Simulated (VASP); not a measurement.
# PtS2 (P-3m1) in VASP: a series of runs, part 2 of 2

VASP 6.6.1. The steps go on from the part before.

## (3) Single point, PBEsol (in-plane strain +0.005, then relaxed in part)

INCAR reads:

```
PREC = Accurate ; ENCUT = 500
EDIFF = 1E-6 ; ISMEAR = 0
SIGMA = 0.01 ; LREAL = False
LASPH = True ; NELM = 120
ALGO = Normal ; ISIF = 2
LWAVE = False ; LCHARG = False
GGA = PS ; NBANDS = 18
GGA_COMPAT = False
```

KPOINTS reads:

```
regular mesh
0
Gamma
  10 10 6
```

POSCAR reads:

```
PtS2
1.0
    3.5901636526      0.0000000000      0.0000000000
   -1.7950818263      3.1091729269      0.0000000000
    0.0000000000      0.0000000000      4.7144099980
Pt S
1 2
Direct
    0.0000000000      0.0000000000      0.0000000000
    0.3333333333      0.6666666667      0.2517099895
    0.6666666667      0.3333333333      0.7482900105
```

Potentials or basis: VASP PAW PBE potentials, release 64 (Pt, S).

Launch:

```console
> cat potpaw_PBE.64/Pt/POTCAR potpaw_PBE.64/S/POTCAR > POTCAR
> mpirun -np 1 vasp_std > vasp.out
```

OUTCAR:

```text
PREC = Accurate
   ENCUT = 500
   EDIFF = 1E-6
   ISMEAR = 0
   LREAL = False
   LASPH = True
   NELM = 120
   ISIF = 2
   GGA = PS

 ion  position               nearest neighbor table
   1  0.000  0.000  0.000-   2 2.39   3 2.39   3 2.39   2 2.39   3 2.39   2 2.39
   2  0.333  0.667  0.252-   1 2.39   1 2.39   1 2.39
   3  0.667  0.333  0.748-   1 2.39   1 2.39   1 2.39

  LATTYP: Found a hexagonal cell.
 ALAT       =     3.5901636526
 C/A-ratio  =     1.3131462669

  Lattice vectors:
[... 696 lines left out ...]

  FORCE on cell =-STRESS in cart. coord.  units (eV):
  Direction    XX          YY          ZZ          XY          YZ          ZX
  --------------------------------------------------------------------------------------
  -------------------------------------------------------------------------------------
  Total       -0.5107053     -0.5107053     -0.0464501      0.0000000      0.0000000      0.0000000
  in kB      -15.5487144    -15.5487144     -1.4141987      0.0000000      0.0000000      0.0000000
  external PRESSURE =     -10.8372092 kB  Pullay stress =       0.0000000 kB

 VOLUME and BASIS-vectors are now :
 -----------------------------------------------------------------------------
  energy-cutoff  :      500.00
  volume of cell :       52.62
      direct lattice vectors                 reciprocal lattice vectors
     3.590163653  0.000000000  0.000000000     0.278538835  0.160814471  0.000000000
    -1.795081826  3.109172927  0.000000000     0.000000000  0.321628942  0.000000000
     0.000000000  0.000000000  4.714409998     0.000000000  0.000000000  0.212115620

 POSITION                                       TOTAL-FORCE (eV/Angst)
 -----------------------------------------------------------------------------------
      0.00000      0.00000      0.00000        -0.000000      0.000000      0.000000
     -0.00000      2.07278      1.18666        -0.000000      0.000000     -0.026949
      1.79508      1.03639      3.52775         0.000000     -0.000000      0.026949
 -----------------------------------------------------------------------------------
    total drift:                               -0.000000     -0.000000      0.000000

  FREE ENERGIE OF THE ION-ELECTRON SYSTEM (eV)
  ---------------------------------------------------
  free  energy   TOTEN  =       -16.9947342650 eV

  energy  without entropy=      -16.9947342650  energy(sigma->0) =      -16.99473427
```

OSZICAR:

```text
N       E                     dE             d eps       ncg     rms          rms(c)
DAV:   1     0.103572330940E+03    0.10357E+03   -0.10144E+04  2656   0.106E+03
DAV:   2    -0.132790270390E+02   -0.11685E+03   -0.11270E+03  3122   0.216E+02
DAV:   3    -0.182789281634E+02   -0.49999E+01   -0.49642E+01  3270   0.450E+01
DAV:   4    -0.183286290375E+02   -0.49701E-01   -0.49675E-01  3356   0.497E+00
DAV:   5    -0.183293129561E+02   -0.68392E-03   -0.68386E-03  3286   0.574E-01    0.182E+01
DAV:   6    -0.172789494287E+02    0.10504E+01   -0.63254E+00  2702   0.239E+01    0.121E+01
DAV:   7    -0.170241813690E+02    0.25477E+00   -0.11862E+00  2700   0.109E+01    0.567E+00
DAV:   8    -0.169982033369E+02    0.25978E-01   -0.71407E-02  2854   0.184E+00    0.121E+00
DAV:   9    -0.169946729904E+02    0.35303E-02   -0.79845E-03  3052   0.873E-01    0.249E-01
DAV:  10    -0.169947188682E+02   -0.45878E-04   -0.13198E-03  2998   0.227E-01    0.818E-02
DAV:  11    -0.169947348651E+02   -0.15997E-04   -0.41465E-05  3506   0.565E-02    0.424E-02
DAV:  12    -0.169947342650E+02    0.60009E-06   -0.59005E-06  3010   0.229E-02
   1 F= -.16994734E+02 E0= -.16994734E+02  d E =-.355324E-18
```

It took 26 s on 1 thread of Intel Xeon 8481C, shared host; peak memory 0.21 GiB.

What came out:

```yaml
Free_energy: -16.9947 eV
Pressure: -1.1 GPa
Largest_force: 0.027 eV/Å
Band_gap_on_the_k_mesh: 0.15 eV (least direct gap 0.88 eV)
```

Forces in eV/Å, atoms in the order of the input:
```
Pt   0.000  0.000  0.000
S    0.000  0.000 -0.027
S    0.000  0.000  0.027
```

Stress tensor (GPa, compression positive):
```
-1.55  0.00  0.00
 0.00 -1.55  0.00
 0.00  0.00 -0.14
```

Levels at points of the mesh, in eV from the valence-band top:
```csv
k point,band 9,band 10,band 11,band 12,band 13,band 14
"(0.00, 0.00, 0.00)",-1.56,-1.56,0.00,1.36,1.36,3.64
"(0.50, 0.00, 0.00)",-3.59,-3.51,-2.89,0.85,2.33,5.14
"(0.00, 0.00, 0.50)",-2.01,-2.01,-1.46,2.31,2.31,5.17
"(0.50, 0.00, 0.50)",-3.25,-3.21,-1.52,0.97,1.65,4.83
```

Caveat: the cell differs from its parent crystal (in-plane strain +0.005, then relaxed in part); the PAW data sets were made with another functional, which shifts forces and pressure a little; spin-orbit coupling is left out, which moves the levels of the heavy elements.
